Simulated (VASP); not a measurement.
A run of VASP 6.6.1 is set up as follows.

Contents of INCAR:

```
PREC     = Accurate       # precision mode
ENCUT    = 500            # plane-wave cutoff, eV
EDIFF    = 1E-6           # SCF threshold, eV
ISMEAR   = 0              # smearing method
SIGMA    = 0.01           # smearing width, eV
LREAL    = F              # projectors in reciprocal space
LASPH    = T              # aspherical terms in the spheres
NELM     = 120            # most SCF steps
ALGO     = Normal         # electronic algorithm
ISIF     = 2              # what is computed and relaxed
LWAVE    = F              # write WAVECAR
LCHARG   = T              # write CHGCAR
LELF     = T              # ELF
LVHAR    = T            
NBANDS   = 17             # bands
GGA_COMPAT= F
```

KPOINTS

```
regular mesh
0
Gamma
  3 3 3
```

Contents of POSCAR:

```
TlCl
1.0
    3.8340000000      0.0000000000      0.0000000000
    0.0000000000      3.8340000000      0.0000000000
    0.0000000000      0.0000000000      3.8340000000
Tl Cl
1 1
Direct
    0.0000000000      0.0000000000      0.0000000000
    0.5000000000      0.5000000000      0.5000000000
```

Potentials or basis: VASP PAW LDA potentials, release 64 (Tl_d, Cl).

Run with:

```bash
$ cat potpaw_LDA.64/Tl_d/POTCAR potpaw_LDA.64/Cl/POTCAR > POTCAR
$ mpirun -np 1 vasp_std > vasp.out
```

Q: What does it give for the pressure?

A: -3.3 GPa.

Q: Predict the band gap on the k mesh.

A: 3.81 eV.

Caveat: the k points lie up to 0.55 Å⁻¹ apart; spin-orbit coupling is left out, which moves the levels of the heavy elements; an odd mesh through Γ misses points on the zone boundary, where band edges can lie.

Run time: the LDA single point behind this (2 atoms in its input) took 6.9 s of wall time on one MPI rank of Intel Xeon 8259CL. The host was shared with other jobs, which can slow a run.
